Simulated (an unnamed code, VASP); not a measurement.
**CaO: VASP beside the unnamed code**

```xyz
4
Lattice="3.8722 0.0000 0.0000 -1.9361 3.3534 0.0000 0.0000 0.0000 4.9284" Properties=species:S:1:pos:R:3 pbc="T T T"
Ca    0.0000    2.2356    3.6963
Ca    1.9361    1.1178    1.2321
O     0.0000    2.2356    1.2321
O     1.9361    1.1178    3.6963
```

Change from the starting cell: strain -0.030 along x and y, +0.030 along z, atoms carried along.

Alike in both runs: task single point; functional PBE; k mesh 9 × 9 × 6; occupations gaussian, width 0.05 eV; no spin polarisation.

|  | VASP | unnamed code |
| --- | --- | --- |
| version | VASP 6.6.1 | unnamed code |
| potentials or method | VASP PAW PBE potentials, release 64 (Ca_sv, O) | scalar-relativistic, plane waves, PAW |
| plane-wave cutoff (eV) | 520 | 420 |
| valence electrons in the cell | 32 | 32 |

The unnamed code gave:

```
gap on the k mesh at the Fermi level (eV)                     : 3.43
least direct gap on the mesh (eV)                             : 3.43
pressure (GPa)                                                : 4.3
traceless stress, the component that is largest in VASP (GPa) : -5.12
```

Task: Which values does VASP return?

Result: gap on the k mesh at the Fermi level (eV): 3.42; least direct gap on the mesh (eV): 3.42; pressure (GPa): 4.8; traceless stress, the component that is largest in VASP (GPa): -5.33.

With one functional, cell and mesh, what is left measures potentials, basis and numerics.
